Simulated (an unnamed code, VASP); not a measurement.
# One calculation of WC, two programs

```xyz
2
Lattice="0.0000 2.1927 2.1927 2.1927 0.0000 2.1927 2.1927 2.1927 0.0000" Properties=species:S:1:pos:R:3 pbc="T T T"
W     0.0000   -0.0530   -0.0530
C     2.1927    2.1927    2.1927
```

Change from the starting cell: all W atoms moved +0.075 Å, as atom 1 towards its neighbour atom 1 (W) at 3.101 Å.

Alike in both runs: task single point; functional PBEsol; k mesh 18 × 18 × 18; occupations gaussian, width 0.15 eV; no spin polarisation.

|  | VASP | unnamed code |
| --- | --- | --- |
| version | VASP 6.6.1 | unnamed code |
| potentials or method | VASP PAW PBE potentials, release 64 (W_sv, C_h) | scalar-relativistic, plane waves, PAW |
| plane-wave cutoff (eV) | 1300 | 420 |
| valence electrons in the cell | 18 | 18 |

```tsv
	VASP	unnamed code	unnamed code less VASP
gap on the k mesh at the Fermi level (eV)	none	none	-
pressure (GPa)	-8.3	-9.2	-0.91
traceless stress, the component that is largest in VASP (GPa)	-1.01	-1.00	+0.006
rms of the force components (eV/Å)	0.281	0.278	-0.0032
```

VASP's potentials were made for PBE, not for PBEsol. Atom by atom the forces differ by 0.003 eV/Å (rms over components). A gap of «none» marks a metal or a gap that the smearing closes.

Neither program's run includes spin-orbit coupling.

Run times:

- unnamed code: 21 s of wall time on 1 thread of an Intel Xeon Platinum 8488C (Sapphire Rapids), started by `dft run input.yaml --threads 1 --pin off --max-ram 2560MiB --backend cpu --events-out ev --progress --plain --runs-dir out`.

Each run was timed once on a host shared with other jobs, which can slow it. A run may also have computed things that aren't shown. The unnamed code was a development build. These times show the scale of the cost.
